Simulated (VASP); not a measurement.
Rh: single point with PBE

Crystal: Rh.

```
Rh
1.0
     0.00000    1.91529    1.91529
     1.91529    0.00000    1.91529
     1.91529    1.91529    0.00000
Rh
1
Direct
  0.00000 0.00000 0.00000
```

```
Program             : VASP 6.6.1
Task                : single point
Functional          : PBE
Potentials or basis : VASP PAW PBE potentials, release 64 (Rh_pv)
Cutoff              : 520 eV
k mesh              : 16 × 16 × 16
Occupations         : fermi-dirac, width 0.05 eV
Spin                : no spin polarisation
```

The pressure is 0.0 GPa.

Levels at points of the mesh, in eV from the Fermi level:
| k point | band 4 | band 5 | band 6 | band 7 | band 8 | band 9 | band 10 | band 11 |
| --- | --- | --- | --- | --- | --- | --- | --- | --- |
| (0.00, 0.00, 0.00) | -7.79 | -2.96 | -2.96 | -2.96 | -0.95 | -0.95 | 16.02 | 20.61 |
| (0.50, 0.00, 0.00) | -5.93 | -3.04 | -3.04 | 0.56 | 0.56 | 0.77 | 8.43 | 15.52 |
| (0.50, 0.50, 0.00) | -6.10 | -5.74 | 0.53 | 0.96 | 0.96 | 3.25 | 12.01 | 13.21 |

Wall time 16 s on 1 thread of Intel(R) Xeon(R) Platinum 8259CL CPU @ 2.50GHz (Skylake/Cascade Lake) (shared host), peak memory 0.14 GiB.
